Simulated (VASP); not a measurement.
# Ga8Sb3P5 (I-4m2) in VASP: single point with PBEsol

Aim: the single point of Ga8Sb3P5 with PBEsol.

Program: VASP 6.6.1. These are calculated values, not measurements. Logs are shortened: lines on timing, memory, paths and dates and some standing lists are left out, and cuts for length are marked.

## Step 1: The cell of the first run

Symmetry: I-4m2, No. 119, tetragonal system. The conventional cell has a = 8.041 Å, b = 8.041 Å, c = 11.416 Å, α = 90.00°, β = 90.00°, γ = 90.00°. Ga (site symmetry m) has 2 P at 2.38 Å and 2 Sb at 2.56 to 2.57 Å within 3.1 Å. Within 3.2 Å of Ga (site symmetry m) lie 3 P at 2.42 to 2.43 Å and 1 Sb at 2.59 Å. Within 3.4 Å of Sb (site symmetry -4m2) lie 4 Ga at 2.57 Å. Within 3.4 Å of Sb (site symmetry 2mm) lie 4 Ga at 2.56 to 2.59 Å. P (site symmetry 2) has 4 Ga at 2.38 to 2.43 Å within 3.1 Å. P (site symmetry -4m2) has 4 Ga at 2.42 Å within 3.2 Å.

## Step 2: Single point, PBEsol

The input, INCAR:

```
SYSTEM = Ga8Sb3P5
ALGO = Normal
EDIFF = 1E-6
ENCUT = 500
GGA = PS
GGA_COMPAT = .FALSE.
ISIF = 2
ISMEAR = 0
LASPH = .TRUE.
LCHARG = .FALSE.
LREAL = .FALSE.
LWAVE = .FALSE.
NBANDS = 86
NELM = 120
PREC = Accurate
SIGMA = 0.01
```

The input, KPOINTS:

```
k-points
0
G
  4 4 4
  0 0 0
```

The input, POSCAR:

```
Ga8Sb3P5
1.0
    0.0000000000      5.6855452066      5.7077734302
    5.6855452066      0.0000000000      5.7077734302
    5.6855452066      5.6855452066      0.0000000000
Ga Sb P
8 3 5
Direct
   -0.0145258107     -0.0145258107      0.0140770985
   -0.0145258107     -0.0145258107      0.5149745230
    0.0140770985      0.5149745230     -0.0145258107
   -0.0075445880      0.5180428310      0.4947508785
    0.5149745230      0.0140770985     -0.0145258107
    0.5180428310     -0.0075445880      0.4947508785
    0.4947508785      0.4947508785     -0.0075445880
    0.4947508785      0.4947508785      0.5180428310
    0.1250000000      0.1250000000      0.1250000000
    0.1245935621      0.1245935621      0.6254064379
    0.6254064379      0.6254064379      0.1245935621
    0.1253139796      0.6246860204      0.1253139796
    0.1253139796      0.6246860204      0.6246860204
    0.6246860204      0.1253139796      0.1253139796
    0.6246860204      0.1253139796      0.6246860204
    0.6250000000      0.6250000000      0.6250000000
```

Potentials or basis: VASP PAW PBE potentials, release 64 (Ga_d, Sb, P).

Started as:

```
> cat potpaw_PBE.64/Ga_d/POTCAR potpaw_PBE.64/Sb/POTCAR potpaw_PBE.64/P/POTCAR > POTCAR
> mpirun -np 1 vasp_std > vasp.out
```

OUTCAR:

```text
SYSTEM = Ga8Sb3P5
   EDIFF = 1E-6
   ENCUT = 500
   GGA = PS
   ISIF = 2
   ISMEAR = 0
   LASPH = .TRUE.
   LREAL = .FALSE.
   NELM = 120
   PREC = Accurate

 ion  position               nearest neighbor table
   1  0.985  0.985  0.014-  12 2.38  14 2.38  10 2.56   9 2.57
   2  0.985  0.985  0.515-  13 2.38  15 2.38  10 2.56   9 2.57
   3  0.014  0.515  0.985-  12 2.38  13 2.38  11 2.56   9 2.57
   4  0.992  0.518  0.495-  16 2.42  12 2.43  13 2.43  10 2.59
   5  0.515  0.014  0.985-  14 2.38  15 2.38  11 2.56   9 2.57
   6  0.518  0.992  0.495-  16 2.42  14 2.43  15 2.43  10 2.59
[... 8 lines left out ...]
  15  0.625  0.125  0.625-   2 2.38   5 2.38   6 2.43   8 2.43
  16  0.625  0.625  0.625-   4 2.42   6 2.42   7 2.42   8 2.42

  LATTYP: Found a body centered tetragonal cell.
 ALAT       =     8.0405751407
 C/A-ratio  =     1.4197425757

  Lattice vectors:

 A1 = (  -5.6855452066,   0.0000000000,   5.7077734302)
 A2 = (   5.6855452066,   0.0000000000,   5.7077734302)
 A3 = (   0.0000000000,   5.6855452066,  -5.7077734302)

Analysis of symmetry for initial positions (statically):
=====================================================================
 Subroutine PRICEL returns:
 Original cell was already a primitive cell.

 Routine SETGRP: Setting up the symmetry group for a
 body centered tetragonal supercell.

 Subroutine GETGRP returns: Found  8 space group operations
 (whereof  2 operations were pure point group operations)
 out of a pool of 16 trial point group operations.

The static configuration has the point symmetry C_1h.
 The point group associated with its full space group is D_2d.

Analysis of symmetry for dynamics (positions and initial velocities):
=====================================================================
 Subroutine PRICEL returns:
 Original cell was already a primitive cell.

 Routine SETGRP: Setting up the symmetry group for a
 body centered tetragonal supercell.

 Subroutine GETGRP returns: Found  8 space group operations
 (whereof  2 operations were pure point group operations)
 out of a pool of 16 trial point group operations.

The dynamic configuration has the point symmetry C_1h.
 The point group associated with its full space group is D_2d.

 Subroutine INISYM returns: Found  8 space group operations
 (whereof  2 operations are pure point group operations),
 and found     1 'primitive' translations

----------------------------------------------------------------------------------------

                                     Primitive cell

  volume of cell :     369.0124

  direct lattice vectors                    reciprocal lattice vectors
     0.000000000  5.685545207  5.707773430    -0.087942314  0.087942314  0.087599833
     5.685545207  0.000000000  5.707773430     0.087942314 -0.087942314  0.087599833
     5.685545207  5.685545207  0.000000000     0.087942314  0.087942314 -0.087599833

  length of vectors
     8.056308201  8.056308201  8.040575141     0.152123081  0.152123081  0.152123081

  position of ions in fractional coordinates (direct lattice)
     0.985474189  0.985474189  0.014077099
     0.985474189  0.985474189  0.514974523
     0.014077099  0.514974523  0.985474189
     0.992455412  0.518042831  0.494750878
     0.514974523  0.014077099  0.985474189
     0.518042831  0.992455412  0.494750878
[... 8 lines left out ...]
     0.624686020  0.125313980  0.624686020
     0.625000000  0.625000000  0.625000000

  ion indices of the primitive-cell ions
   primitive index   ion index
                 1           1
                 2           2
                 3           3
                 4           4
                 5           5
                 6           6
[... 8 lines left out ...]
                15          15
                16          16

----------------------------------------------------------------------------------------

 KPOINTS: k-points

Automatic generation of k-mesh.
 Grid dimensions read from file:
 generate k-points for:    4    4    4

 Generating k-lattice:

  Cartesian coordinates                     Fractional coordinates (reciprocal lattice)
    -0.021985578  0.021985578  0.021899958     0.250000000  0.000000000  0.000000000
     0.021985578 -0.021985578  0.021899958     0.000000000  0.250000000  0.000000000
     0.021985578  0.021985578 -0.021899958     0.000000000  0.000000000  0.250000000

  Length of vectors
     0.038030770  0.038030770  0.038030770

  Shift w.r.t. Gamma in fractional coordinates (k-lattice)
     0.000000000  0.000000000  0.000000000

 Subroutine IBZKPT returns following result:
 ===========================================

 Found     13 irreducible k-points:

 Following reciprocal coordinates:
            Coordinates               Weight
  0.000000  0.000000  0.000000      1.000000
  0.250000  0.000000  0.000000      8.000000
  0.500000  0.000000  0.000000      4.000000
  0.250000  0.250000  0.000000      2.000000
  0.500000  0.250000  0.000000      8.000000
 -0.250000  0.250000  0.000000      4.000000
  0.500000  0.500000  0.000000      1.000000
  0.250000  0.000000  0.250000      4.000000
  0.500000  0.000000  0.250000     16.000000
 -0.250000  0.000000  0.250000      8.000000
 -0.250000  0.500000  0.250000      4.000000
  0.500000  0.000000  0.500000      2.000000
 -0.250000  0.250000  0.500000      2.000000
   k-points           NKPTS =     13   k-points in BZ     NKDIM =     13   number of bands    NBANDS=     86
   number of dos      NEDOS =    301   number of ions     NIONS =     16
   total plane-waves  NPLWV = 216000
   dimension x,y,z NGX =    60 NGY =   60 NGZ =   60
   dimension x,y,z NGXF=   120 NGYF=  120 NGZF=  120
   ions per type =               8   3   5
   NGX,Y,Z   is equivalent  to a cutoff of  12.38, 12.38, 12.41 a.u.
   NGXF,Y,Z  is equivalent  to a cutoff of  24.76, 24.76, 24.81 a.u.
 SYSTEM =  Ga8Sb3P5
   PREC   = accura    normal or accurate (medium, high low for compatibility)
   ISTART =      0    job   : 0-new  1-cont  2-samecut
   ICHARG =      2    charge: 1-file 2-atom 10-const
   ISPIN  =      1    spin polarized calculation?
   LNONCOLLINEAR =      F non collinear calculations
   LSORBIT =      F    spin-orbit coupling
   LASPH  =      T    aspherical Exc in radial PAW
   ENCUT  =  500.0 eV  36.75 Ry    6.06 a.u.  14.69 14.69 14.66*2*pi/ulx,y,z
   NELM   =    120;   NELMIN=  2; NELMDL= -5     # of ELM steps
   EDIFF  = 0.1E-05   stopping-criterion for ELM
   LREAL  =      F    real-space projection
   EDIFFG = 0.1E-04   stopping-criterion for IOM
   NSW    =      0    number of steps for IOM
   IBRION =     -1    ionic relax: 0-MD 1-quasi-New 2-CG
   NFREE  =      0    steps in history (QN), initial steepest desc. (CG)
   ISIF   =      2    stress and relaxation
   ISYM   =      2    0-nonsym 1-usesym 2-fastsym
   POTIM  = 0.5000    time-step for ionic-motion
   TEBEG  =    0.0;   TEEND  =   0.0 temperature during run
   PSTRESS=    0.0 pullay stress
   NELECT =     144.0000    total number of electrons
   NUPDOWN=      -1.0000    fix difference up-down
   EMIN   =  10.00;   EMAX   =-10.00  energy-range for DOS
   EFERMI =   0.00;   METHOD = LEGACY
   ISMEAR =     0;   SIGMA  =   0.01  broadening in eV -4-tet -1-fermi 0-gaus
   EFERMI_NEDOS =   21; number of points for ismear=-14 and -15
   IALGO  =     38    algorithm
   IMIX   =      4    mixing-type and parameters
     AMIX     =   0.40;   BMIX     =  1.00
     AMIX_MAG =   1.60;   BMIX_MAG =  1.00
  volume/ion in A,a.u.               =      23.06       155.64
  Fermi-wavevector in a.u.,A,eV,Ry     =   1.196324  2.260724 19.472525  1.431190
  Thomas-Fermi vector in A             =   2.332267
   LORBIT       =      0    0 simple, 1 ext, 2 COOP (PROOUT), +10 PAW based schemes
   GGA     = PS    functional components
   LHFCALC =     F    Hartree Fock is set to
   AEXX    =    0.0000 exact exchange contribution
   IVDW    =     0    specifies the selected vdW correction
   LEPSILON=     F    determine dielectric tensor
   LRPA    =     F    only Hartree local field effects (RPA)
 non-spin polarized calculation
 Gauss-broadening in eV      SIGMA  =   0.01
  energy-cutoff  :      500.00
  volume of cell :      369.01
 maximum number of plane-waves:      9385
 NGX is ok and might be reduce to    60

 number of electron     144.0000010 magnetization

 Free energy of the ion-electron system (eV)
  ---------------------------------------------------
  ext. energy  EPLUGINS =         0.00000000
  ---------------------------------------------------
  free energy    TOTEN  =       -72.86133917 eV

  energy without entropy =      -72.86115290  energy(sigma->0) =      -72.86124603

 E-fermi :   5.0623     XC(G=0):  -9.7565

 val. band max:        5.0621023333   @ k =   0.0000   0.0000   0.0000
 cond. band min:       5.4332176870   @ k =   0.0000   0.0000   0.0000
 fundamental gap:      0.3711153537
 Fermi energy:         5.0622660767

 k-point     1 :       0.0000    0.0000    0.0000
  band No.  band energies     occupation
      1     -10.1905      2.00000
      2     -10.1589      2.00000
      3     -10.1572      2.00000
      4     -10.1404      2.00000
      5     -10.1404      2.00000
      6     -10.1319      2.00000
[... 76 lines left out ...]
     83       6.7633      0.00000
     84       8.1753      0.00000

 k-point     2 :       0.2500    0.0000    0.0000
  band No.  band energies     occupation
      1     -10.1871      2.00000
      2     -10.1553      2.00000
      3     -10.1543      2.00000
      4     -10.1403      2.00000
      5     -10.1389      2.00000
      6     -10.1301      2.00000
[... 946 lines left out ...]
     83       9.0352      0.00000
     84       9.3634      0.00000

 k-point    13 :      -0.2500    0.2500    0.5000
  band No.  band energies     occupation
      1     -10.1808      2.00000
      2     -10.1498      2.00000
      3     -10.1453      2.00000
      4     -10.1422      2.00000
      5     -10.1378      2.00000
      6     -10.1256      2.00000
[... 76 lines left out ...]
     83       8.3914      0.00000
     84       8.4687      0.00000
 [bands above 84 left out]

------------------------ aborting loop because EDIFF is reached ----------------------------------------

  FORCE on cell =-STRESS in cart. coord.  units (eV):
  Direction    XX          YY          ZZ          XY          YZ          ZX
  --------------------------------------------------------------------------------------
  -------------------------------------------------------------------------------------
  Total        0.1178762      0.1178762      0.1448697      0.0000000      0.0000000      0.0000000
  in kB        0.5117948      0.5117948      0.6289951      0.0000000      0.0000000      0.0000000
  external PRESSURE =       0.5508616 kB  Pullay stress =       0.0000000 kB

 VOLUME and BASIS-vectors are now :
 -----------------------------------------------------------------------------
  energy-cutoff  :      500.00
  volume of cell :      369.01
      direct lattice vectors                 reciprocal lattice vectors
     0.000000000  5.685545207  5.707773430    -0.087942314  0.087942314  0.087599833
     5.685545207  0.000000000  5.707773430     0.087942314 -0.087942314  0.087599833
     5.685545207  5.685545207  0.000000000     0.087942314  0.087942314 -0.087599833

 POSITION                                       TOTAL-FORCE (eV/Angst)
 -----------------------------------------------------------------------------------
      5.68299      5.68299     11.24973         0.001946      0.001946     -0.023088
      8.53087      8.53087     11.24973        -0.001946     -0.001946     -0.023088
      8.53087      5.68299      3.01971        -0.001946      0.001946      0.023088
      5.75828      8.45558      8.62158         0.007161     -0.007161      0.004722
      5.68299      8.53087      3.01971         0.001946     -0.001946      0.023088
      8.45558      5.75828      8.62158        -0.007161      0.007161      0.004722
[... 8 lines left out ...]
      4.26416      7.10336      4.28083         0.000000      0.004993      0.000000
      7.10693      7.10693      7.13472         0.000000      0.000000      0.000000
 -----------------------------------------------------------------------------------
    total drift:                                0.000002      0.000002      0.000003

  FREE ENERGIE OF THE ION-ELECTRON SYSTEM (eV)
  ---------------------------------------------------
  free  energy   TOTEN  =       -72.8613391670 eV

  energy  without entropy=      -72.8611528989  energy(sigma->0) =      -72.86124603
```

It took 21 min on 1 thread of Oxide Virtual Turin-like, shared host; peak memory 0.65 GiB.

Results:

- Free energy: -72.8613 eV
- Pressure: 0.1 GPa
- Largest force: 0.023 eV/Å
- Band gap on the k mesh: zero (filled and empty bands touch)

Forces on the atoms (eV/Å):
```
Ga   0.002  0.002 -0.023
Ga  -0.002 -0.002 -0.023
Ga  -0.002  0.002  0.023
Ga   0.007 -0.007  0.005
Ga   0.002 -0.002  0.023
Ga  -0.007  0.007  0.005
Ga  -0.007 -0.007 -0.005
Ga   0.007  0.007 -0.005
Sb   0.000  0.000  0.000
Sb   0.000  0.000  0.004
Sb   0.000  0.000 -0.004
P    0.000 -0.005  0.000
P    0.005  0.000  0.000
P   -0.005  0.000  0.000
P    0.000  0.005  0.000
P    0.000  0.000  0.000
```

Caveat: semilocal functionals underestimate gaps, and a narrow one can read as zero; the PAW data sets were made with another functional, which shifts forces and pressure a little; spin-orbit coupling is left out, which moves the levels of the heavy elements.

The gap in the log of VASP goes by the Fermi energy; the results here count the filled bands.